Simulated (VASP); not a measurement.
Wanted: the native input for a VASP 6.6.1 run.

| Quantity | Value |
| --- | --- |
| Task | relaxation of cell and atoms |
| Functional | PBE |
| Potentials or basis | VASP PAW PBE potentials, release 64 (As) |
| Cutoff | 500 eV |
| k mesh | 12 × 12 × 1 |
| Occupations | fermi-dirac, width 0.03 eV |
| Spin | no spin polarisation |
| Dipole correction | yes |
| Further INCAR settings | ALGO = Normal; EDIFF = 1e-07; NELMDL = -8; IBRION = 2; EDIFFG = -0.01; NSW = 80; ISIF = 3 |

The structure of As lies in POSCAR:

```
As
1.0
    2.3800000000      0.0000000000      0.0000000000
    0.0000000000      2.3800000000      0.0000000000
    0.0000000000      0.0000000000     22.0000000000
As
1
Direct
    0.0000000000      0.0000000000      0.5000000000
```

These files were run (other wordings do the same):

INCAR

```
PREC     = Accurate       # precision mode
ENCUT    = 500            # plane-wave cutoff, eV
EDIFF    = 1E-7           # SCF threshold, eV
ISMEAR   = -1             # smearing method
SIGMA    = 0.03           # smearing width, eV
LREAL    = F              # projectors in reciprocal space
LASPH    = T              # aspherical terms in the spheres
NELM     = 120            # most SCF steps
ALGO     = Normal         # electronic algorithm
ISIF     = 3              # what is computed and relaxed
LWAVE    = F              # write WAVECAR
LCHARG   = F              # write CHGCAR
LDIPOL   = T            
IDIPOL   = 3            
DIPOL    = 0.5 0.5 0.500
GGA      = PE             # functional
IBRION   = 2              # ionic algorithm
NSW      = 80             # ionic steps
EDIFFG   = -0.01          # ionic threshold
GGA_COMPAT= F            
NELMIN   = 4            
NELMDL   = -8
```

KPOINTS

```
Automatic mesh
0
Gamma
  12 12 1
```

Potentials or basis: VASP PAW PBE potentials, release 64 (As).

The run is started by

```console
$ cat potpaw_PBE.64/As/POTCAR > POTCAR
$ mpirun -np 1 vasp_std > vasp.out
```

It gave:

* Relaxed cell: a = 2.580 Å, b = 2.580 Å, c = 21.999 Å, α = 90.00°, β = 90.00°, γ = 90.00°
* Space group after relaxing (to 0.1 Å): P4/mmm (No. 123)
* Energy gained by relaxing: 267.7 meV/atom
* Ionic steps: 5
* Band gap on the k mesh: zero (an odd number of electrons rules out a gap without spin polarisation)

Caveat: an odd number of electrons without spin polarisation forces a metal; a magnetic or distorted state may lie lower.

Wall time 2.6 min on 1 thread of Intel Xeon 8481C, with other jobs on the host, peak memory 0.23 GiB.
